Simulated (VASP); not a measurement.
# SnO2 (I4_1/amd) in VASP: single point with PBE

Aim: the single point of SnO2 with PBE.

All numbers are computed with VASP 6.6.1; they aren't measurements. Logs are shortened: lines on timing, memory, paths and dates and some standing lists are left out, and cuts for length are marked.

## Step 1: The cell of the first run

It takes space group I4_1/amd (No. 141, tetragonal). The conventional cell has a = 4.053 Å, b = 4.053 Å, c = 10.363 Å, α = 90.00°, β = 90.00°, γ = 90.00°. Within 2.8 Å of Sn (site symmetry -4m2) lie 6 O at 2.09 to 2.10 Å. O (site symmetry 2mm) has 3 Sn at 2.09 to 2.10 Å and 2 O at 2.58 Å within 2.8 Å.

## Step 2: Single point, PBE

File INCAR:

```
PREC     = Accurate       # precision mode
ENCUT    = 520            # plane-wave cutoff, eV
EDIFF    = 1E-6           # SCF threshold, eV
ISMEAR   = -1             # smearing method
SIGMA    = 0.02           # smearing width, eV
LREAL    = F              # projectors in reciprocal space
LASPH    = T              # aspherical terms in the spheres
NELM     = 60             # most SCF steps
ALGO     = Normal         # electronic algorithm
ISIF     = 2              # what is computed and relaxed
LWAVE    = F              # write WAVECAR
LCHARG   = F              # write CHGCAR
GGA      = PE             # functional
NBANDS   = 35             # bands
```

File KPOINTS:

```
regular mesh
0
Gamma
  10 10 10
```

File POSCAR:

```
SnO2
1.0
   -2.0262870581      2.0262870581      5.1812709982
    2.0262870581     -2.0262870581      5.1812709982
    2.0262870581      2.0262870581     -5.1812709982
Sn O
2 4
Direct
    0.0000000000      0.0000000000      0.0000000000
    0.7500000000      0.2500000000      0.5000000000
    0.9524105519      0.4524105519      0.5000000000
    0.2024105519      0.2024105519      0.0000000000
    0.5475894481      0.0475894481      0.5000000000
    0.7975894481      0.7975894481      0.0000000000
```

Potentials or basis: VASP PAW PBE potentials, release 64 (Sn_d, O).

Started as:

```
$ cat potpaw_PBE.64/Sn_d/POTCAR potpaw_PBE.64/O/POTCAR > POTCAR
$ mpirun -np 1 vasp_std > vasp.out
```

OUTCAR:

```text
PREC = Accurate
   ENCUT = 520
   EDIFF = 1E-6
   ISMEAR = -1
   LREAL = F
   LASPH = T
   NELM = 60
   ISIF = 2
   GGA = PE

 ion  position               nearest neighbor table
   1  0.000  0.000  0.000-   5 2.09   3 2.09   5 2.09   3 2.09   4 2.10   6 2.10   2 3.29   2 3.29
                             2 3.29   2 3.29
   2  0.750  0.250  0.500-   6 2.09   4 2.09   6 2.09   4 2.09   3 2.10   5 2.10   1 3.29   1 3.29
                             1 3.29   1 3.29
   3  0.952  0.452  0.500-   1 2.09   1 2.09   2 2.10
   4  0.202  0.202  0.000-   2 2.09   2 2.09   1 2.10
   5  0.548  0.048  0.500-   1 2.09   1 2.09   2 2.10
   6  0.798  0.798  0.000-   2 2.09   2 2.09   1 2.10

  LATTYP: Found a body centered tetragonal cell.
 ALAT       =     4.0525741162
 C/A-ratio  =     2.5570271386

  Lattice vectors:

 A1 = (  -2.0262870581,   2.0262870581,   5.1812709982)
 A2 = (   2.0262870581,  -2.0262870581,   5.1812709982)
 A3 = (   2.0262870581,   2.0262870581,  -5.1812709982)

Analysis of symmetry for initial positions (statically):
=====================================================================
 Subroutine PRICEL returns:
 Original cell was already a primitive cell.

 Routine SETGRP: Setting up the symmetry group for a
 body centered tetragonal supercell.

 Subroutine GETGRP returns: Found 16 space group operations
 (whereof  8 operations were pure point group operations)
 out of a pool of 16 trial point group operations.

The static configuration has the point symmetry D_2d.
 The point group associated with its full space group is D_4h.

Analysis of symmetry for dynamics (positions and initial velocities):
=====================================================================
 Subroutine PRICEL returns:
 Original cell was already a primitive cell.

 Routine SETGRP: Setting up the symmetry group for a
 body centered tetragonal supercell.

 Subroutine GETGRP returns: Found 16 space group operations
 (whereof  8 operations were pure point group operations)
 out of a pool of 16 trial point group operations.

The dynamic configuration has the point symmetry D_2d.
 The point group associated with its full space group is D_4h.

 Subroutine INISYM returns: Found 16 space group operations
 (whereof  8 operations are pure point group operations),
 and found     1 'primitive' translations

----------------------------------------------------------------------------------------

                                     Primitive cell

  volume of cell :      85.0939

  direct lattice vectors                    reciprocal lattice vectors
    -2.026287058  2.026287058  5.181270998     0.000000000  0.246756746  0.096501418
     2.026287058 -2.026287058  5.181270998     0.246756746  0.000000000  0.096501418
     2.026287058  2.026287058 -5.181270998     0.246756746  0.246756746  0.000000000

  length of vectors
     5.920916115  5.920916115  5.920916115     0.264955497  0.264955497  0.348966736

  position of ions in fractional coordinates (direct lattice)
     0.000000000  0.000000000  0.000000000
     0.750000000  0.250000000  0.500000000
     0.952410552  0.452410552  0.500000000
     0.202410552  0.202410552  0.000000000
     0.547589448  0.047589448  0.500000000
     0.797589448  0.797589448  0.000000000

  ion indices of the primitive-cell ions
   primitive index   ion index
                 1           1
                 2           2
                 3           3
                 4           4
                 5           5
                 6           6

----------------------------------------------------------------------------------------

 KPOINTS: regular mesh

Automatic generation of k-mesh.
 Grid dimensions read from file:
 generate k-points for:   10   10   10

 Generating k-lattice:

  Cartesian coordinates                     Fractional coordinates (reciprocal lattice)
     0.000000000  0.024675675  0.009650142     0.100000000 -0.000000000  0.000000000
     0.024675675  0.000000000  0.009650142    -0.000000000  0.100000000  0.000000000
     0.024675675  0.024675675  0.000000000     0.000000000  0.000000000  0.100000000

  Length of vectors
     0.026495550  0.026495550  0.034896674

  Shift w.r.t. Gamma in fractional coordinates (k-lattice)
     0.000000000  0.000000000  0.000000000

 Subroutine IBZKPT returns following result:
 ===========================================

 Found    102 irreducible k-points:

 Following reciprocal coordinates:
            Coordinates               Weight
  0.000000  0.000000  0.000000      1.000000
  0.100000  0.000000  0.000000      8.000000
  0.200000  0.000000  0.000000      8.000000
  0.300000  0.000000  0.000000      8.000000
  0.400000 -0.000000  0.000000      8.000000
  0.500000  0.000000  0.000000      4.000000
[... 16 lines left out ...]
  0.300000  0.300000  0.000000      8.000000
  0.400000  0.300000 -0.000000     16.000000
 [... further k-points ...]
   k-points           NKPTS =    102   k-points in BZ     NKDIM =    102   number of bands    NBANDS=     35
   number of dos      NEDOS =    301   number of ions     NIONS =      6
   total plane-waves  NPLWV = 110592
   dimension x,y,z NGX =    48 NGY =   48 NGZ =   48
   dimension x,y,z NGXF=    96 NGYF=   96 NGZF=   96
   ions per type =               2   4
   NGX,Y,Z   is equivalent  to a cutoff of  13.48, 13.48, 13.48 a.u.
   NGXF,Y,Z  is equivalent  to a cutoff of  26.95, 26.95, 26.95 a.u.
 SYSTEM =  unknown system
   PREC   = accura    normal or accurate (medium, high low for compatibility)
   ISTART =      0    job   : 0-new  1-cont  2-samecut
   ICHARG =      2    charge: 1-file 2-atom 10-const
   ISPIN  =      1    spin polarized calculation?
   LNONCOLLINEAR =      F non collinear calculations
   LSORBIT =      F    spin-orbit coupling
   LASPH  =      T    aspherical Exc in radial PAW
   ENCUT  =  520.0 eV  38.22 Ry    6.18 a.u.  11.01 11.01 11.01*2*pi/ulx,y,z
   NELM   =     60;   NELMIN=  2; NELMDL= -5     # of ELM steps
   EDIFF  = 0.1E-05   stopping-criterion for ELM
   LREAL  =      F    real-space projection
   EDIFFG = 0.1E-04   stopping-criterion for IOM
   NSW    =      0    number of steps for IOM
   IBRION =     -1    ionic relax: 0-MD 1-quasi-New 2-CG
   NFREE  =      0    steps in history (QN), initial steepest desc. (CG)
   ISIF   =      2    stress and relaxation
   ISYM   =      2    0-nonsym 1-usesym 2-fastsym
   POTIM  = 0.5000    time-step for ionic-motion
   TEBEG  =    0.0;   TEEND  =   0.0 temperature during run
   PSTRESS=    0.0 pullay stress
   NELECT =      52.0000    total number of electrons
   NUPDOWN=      -1.0000    fix difference up-down
   EMIN   =  10.00;   EMAX   =-10.00  energy-range for DOS
   EFERMI =   0.00;   METHOD = LEGACY
   ISMEAR =    -1;   SIGMA  =   0.02  broadening in eV -4-tet -1-fermi 0-gaus
   EFERMI_NEDOS =   21; number of points for ismear=-14 and -15
   IALGO  =     38    algorithm
   IMIX   =      4    mixing-type and parameters
     AMIX     =   0.40;   BMIX     =  1.00
     AMIX_MAG =   1.60;   BMIX_MAG =  1.00
  volume/ion in A,a.u.               =      14.18        95.71
  Fermi-wavevector in a.u.,A,eV,Ry     =   1.389238  2.625278 26.258988  1.929981
  Thomas-Fermi vector in A             =   2.513287
   LORBIT       =      0    0 simple, 1 ext, 2 COOP (PROOUT), +10 PAW based schemes
   GGA     = PE    functional components
   LHFCALC =     F    Hartree Fock is set to
   AEXX    =    0.0000 exact exchange contribution
   IVDW    =     0    specifies the selected vdW correction
   LEPSILON=     F    determine dielectric tensor
   LRPA    =     F    only Hartree local field effects (RPA)
 non-spin polarized calculation
  energy-cutoff  :      520.00
  volume of cell :       85.09
 maximum number of plane-waves:      2312
 NGX is ok and might be reduce to    48

 number of electron      52.0000000 magnetization

 Free energy of the ion-electron system (eV)
  ---------------------------------------------------
  ext. energy  EPLUGINS =         0.00000000
  ---------------------------------------------------
  free energy    TOTEN  =       -36.96972221 eV

  energy without entropy =      -36.96972221  energy(sigma->0) =      -36.96972221

 E-fermi :   4.1119     XC(G=0): -10.1005

 val. band max:        3.6757508812   @ k =  -0.4000   0.4000   0.0000
 cond. band min:       4.9834467010   @ k =   0.0000   0.0000   0.0000
 fundamental gap:      1.3076958198
 Fermi energy:         4.1118561418

 k-point     1 :       0.0000    0.0000    0.0000
  band No.  band energies     occupation
      1     -16.7041      2.00000
      2     -16.6750      2.00000
      3     -16.5620      2.00000
      4     -16.0816      2.00000
      5     -15.9973      2.00000
      6     -15.9973      2.00000
[... 27 lines left out ...]
     34      15.6813      0.00000
     35      15.6834      0.00000

 k-point     2 :       0.1000    0.0000    0.0000
  band No.  band energies     occupation
      1     -16.7226      2.00000
      2     -16.6264      2.00000
      3     -16.5503      2.00000
      4     -16.0850      2.00000
      5     -15.9994      2.00000
      6     -15.9951      2.00000
[... 27 lines left out ...]
     34      15.3074      0.00000
     35      15.5129      0.00000

 k-point     3 :       0.2000    0.0000    0.0000
  band No.  band energies     occupation
      1     -16.7296      2.00000
      2     -16.5666      2.00000
      3     -16.4918      2.00000
      4     -16.0943      2.00000
      5     -16.0046      2.00000
      6     -15.9893      2.00000
[... 27 lines left out ...]
     34      14.8558      0.00000
     35      15.1437      0.00000
[... 723 lines left out ...]
 k-point    23 :       0.3000    0.3000    0.0000
  band No.  band energies     occupation
      1     -16.6191      2.00000
      2     -16.5005      2.00000
      3     -16.2320      2.00000
      4     -16.0651      2.00000
      5     -16.0195      2.00000
      6     -15.9474      2.00000
[... 27 lines left out ...]
     34      14.7636      0.00000
     35      15.9236      0.00000

 k-point    24 :       0.4000    0.3000   -0.0000
  band No.  band energies     occupation
      1     -16.5734      2.00000
      2     -16.4594      2.00000
      3     -16.1913      2.00000
      4     -16.0739      2.00000
      5     -16.0204      2.00000
      6     -15.9292      2.00000
[... 27 lines left out ...]
     34      14.8135      0.00000
     35      16.1454      0.00000

 [... further k-points ...]

------------------------ aborting loop because EDIFF is reached ----------------------------------------

  FORCE on cell =-STRESS in cart. coord.  units (eV):
  Direction    XX          YY          ZZ          XY          YZ          ZX
  --------------------------------------------------------------------------------------
  -------------------------------------------------------------------------------------
  Total        0.2412273      0.2412273      0.3662942      0.0000000      0.0000000      0.0000000
  in kB        4.5419133      4.5419133      6.8967167      0.0000000      0.0000000      0.0000000
  external PRESSURE =       5.3268478 kB  Pullay stress =       0.0000000 kB

 VOLUME and BASIS-vectors are now :
 -----------------------------------------------------------------------------
  energy-cutoff  :      520.00
  volume of cell :       85.09
      direct lattice vectors                 reciprocal lattice vectors
    -2.026287058  2.026287058  5.181270998     0.000000000  0.246756746  0.096501418
     2.026287058 -2.026287058  5.181270998     0.246756746  0.000000000  0.096501418
     2.026287058  2.026287058 -5.181270998     0.246756746  0.246756746  0.000000000

 POSITION                                       TOTAL-FORCE (eV/Angst)
 -----------------------------------------------------------------------------------
      0.00000      0.00000      0.00000        -0.000000     -0.000000     -0.000000
     -0.00000      2.02629      2.59064        -0.000000     -0.000000      0.000000
     -0.00000      2.02629      4.68812        -0.000000     -0.000000      0.024852
      0.00000      0.00000      2.09749         0.000000      0.000000      0.024852
      0.00000      2.02629      0.49315        -0.000000     -0.000000     -0.024852
      0.00000      0.00000      8.26505         0.000000      0.000000     -0.024852
 -----------------------------------------------------------------------------------
    total drift:                                0.000000     -0.000000     -0.000000

  FREE ENERGIE OF THE ION-ELECTRON SYSTEM (eV)
  ---------------------------------------------------
  free  energy   TOTEN  =       -36.9697222129 eV

  energy  without entropy=      -36.9697222129  energy(sigma->0) =      -36.96972221
```

Run time: 20 min. Hardware: 1 thread of AMD EPYC 9755, shared host; peak memory 0.43 GiB.

What came out:

| Quantity | Value |
| --- | --- |
| Free energy | -36.9697 eV |
| Pressure | 0.5 GPa |
| Largest force | 0.025 eV/Å |
| Band gap on the k mesh | 1.31 eV (least direct gap 1.64 eV) |

Forces on the atoms (eV/Å):
```
Sn   0.000  0.000  0.000
Sn   0.000  0.000  0.000
O    0.000  0.000  0.025
O    0.000  0.000  0.025
O    0.000  0.000 -0.025
O    0.000  0.000 -0.025
```

Levels at points of the mesh, in eV from the valence-band top:
```
           k point  band 24  band 25  band 26  band 27  band 28  band 29
(0.00, 0.00, 0.00)    -0.63    -0.34    -0.34     1.31     5.27     9.28
(0.50, 0.00, 0.00)    -0.71    -0.52    -0.39     4.58     5.89     7.75
(0.50, 0.50, 0.00)    -0.79    -0.05    -0.05     6.89     6.89     7.49
(0.50, 0.50, 0.50)    -0.97    -0.24    -0.24     3.95     3.95     7.63
```

Caveat: spin-orbit coupling is left out, which moves the levels of the heavy elements. A k mesh can miss the band edges.
